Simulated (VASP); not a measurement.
Runs of VASP 6.6.1 on VSi16. Symmetry: F-43m, No. 216, cubic system. The conventional cell has a = 10.874 Å, b = 10.874 Å, c = 10.874 Å, α = 90.00°, β = 90.00°, γ = 90.00°. Within 3.2 Å of V (site symmetry -43m) lie 10 Si at 2.44 to 2.74 Å. Within 3.0 Å of Si (site symmetry -43m) lie 4 Si at 2.26 Å. Si (site symmetry 2mm) has 4 Si at 2.35 to 2.40 Å and 1 V at 2.74 Å within 3.1 Å. Within 3.1 Å of Si (site symmetry -43m) lie 4 Si at 2.34 Å. Si (site symmetry 3m) has 4 Si at 2.26 to 2.40 Å and 1 V at 2.44 Å within 3.0 Å. Si (site symmetry 3m) has 4 Si at 2.34 to 2.35 Å within 3.1 Å. 

```csv
spin,fixed moment (μB),gap on the mesh (eV),pressure (GPa),moment (μB),largest force (eV/Å)
"collinear, ferromagnetic start",2.5,-,(a),2.50,0.24
"collinear, ferromagnetic start",-,none,1.5,3.74,0.08
"collinear, ferromagnetic start",1.25,-,1.1,1.25,0.53
off,-,none,0.2,-,0.90
"collinear, ferromagnetic start",5.0,-,(b),5.00,0.12
```

Alike in all rows: task single point; level PBEsol+U; potentials or basis VASP PAW PBE potentials, release 64 (V_sv, Si); V d U = 3.0 eV; cell as given; k mesh 3 × 3 × 3; cutoff (eV) 520; smearing gaussian 0.05 eV.

Question: Fill in the values left out.

Answer: (a) 1.3; (b) 2.0.

Caveats: the PAW data sets were made with another functional, which shifts forces and pressure a little; the U is typed as a test and isn't derived for this compound; the total moment is fixed, so each spin has its own Fermi level and the state may be an excited one (at least some runs); an odd number of electrons without spin polarisation forces a metal (at least some runs); a magnetic or distorted state may lie lower (at least some runs); U without spin polarisation on a metal has little footing (at least some runs); the moment is held away from its start (at least some runs).

A gap of «none» marks levels without a gap at the run's occupations.

Run times: 5 timed runs behind this (PBEsol+U single point; inputs of 17 atoms) needed 1.7 to 4.6 min of wall time each (median 3.7 min), on one MPI rank of Intel Xeon 6975P-C (Granite Rapids). Launch command: `mpirun -np 1 vasp_std > vasp.out`. The hosts were shared with other jobs, which can slow a run.
